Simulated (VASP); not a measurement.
Crystal: Bi2B.

```
CELL_PARAMETERS angstrom
0.00000 4.12770 4.12770
4.12770 0.00000 4.12770
4.12770 4.12770 0.00000
ATOMIC_POSITIONS crystal
B 0.00000 0.00000 0.00000
B 0.25000 0.25000 0.25000
Bi 0.62500 0.62500 0.62500
Bi 0.12500 0.62500 0.62500
Bi 0.62500 0.62500 0.12500
Bi 0.62500 0.12500 0.62500
```

The cell was generated, and may not be a known phase.

| Item | Value |
| --- | --- |
| Program | VASP 6.6.1 |
| Task | relaxation of cell and atoms |
| Functional | PBE |
| Potentials or basis | VASP PAW PBE potentials, release 64 (B, Bi_d) |
| Cutoff | 500 eV |
| k mesh | 4 × 4 × 4 |
| Occupations | gaussian, width 0.1 eV |
| Spin | no spin polarisation |

At the start: pressure 20.5 GPa; volume 23.44 Å³/atom.

Q: How do energy, volume and symmetry change on relaxing?

A: Over 4 steps the energy falls by 369.1 meV/atom and the volume is 31.01 Å³/atom (+32.3 %); space group Fd-3m (No. 227, to 0.1 Å) before and after.

The path:
```
step  energy change (eV)  largest force (eV/Å)  pressure (GPa)  volume (Å³)
   1              0.0000                0.0000           20.46       140.65
   2             -1.8949                0.0000           -3.75       210.81
   3             -2.2137                0.0000            0.24       184.71
   4             -2.2145                0.0000           -0.03       186.04
```

Final structure:
```yaml
crystal:
  lattice:
    - [0.00000, 4.53094, 4.53094]
    - [4.53094, 0.00000, 4.53094]
    - [4.53094, 4.53094, 0.00000]
  atoms:
    - { symbol: B, position: [0.00000, 0.00000, 0.00000] }
    - { symbol: B, position: [0.25000, 0.25000, 0.25000] }
    - { symbol: Bi, position: [0.62500, 0.62500, 0.62500] }
    - { symbol: Bi, position: [0.12500, 0.62500, 0.62500] }
    - { symbol: Bi, position: [0.62500, 0.62500, 0.12500] }
    - { symbol: Bi, position: [0.62500, 0.12500, 0.62500] }
```

Caveat: the volume moved by over 15 % at a fixed basis, so the end points are rough.

Timing: the PBE cell relaxation behind this (6 atoms in its input) took 4.1 min of wall time on one MPI rank of Intel Xeon (Emerald Rapids). The command was `mpirun -np 1 vasp_std > vasp.out`. The host was shared with other jobs, which can slow a run.
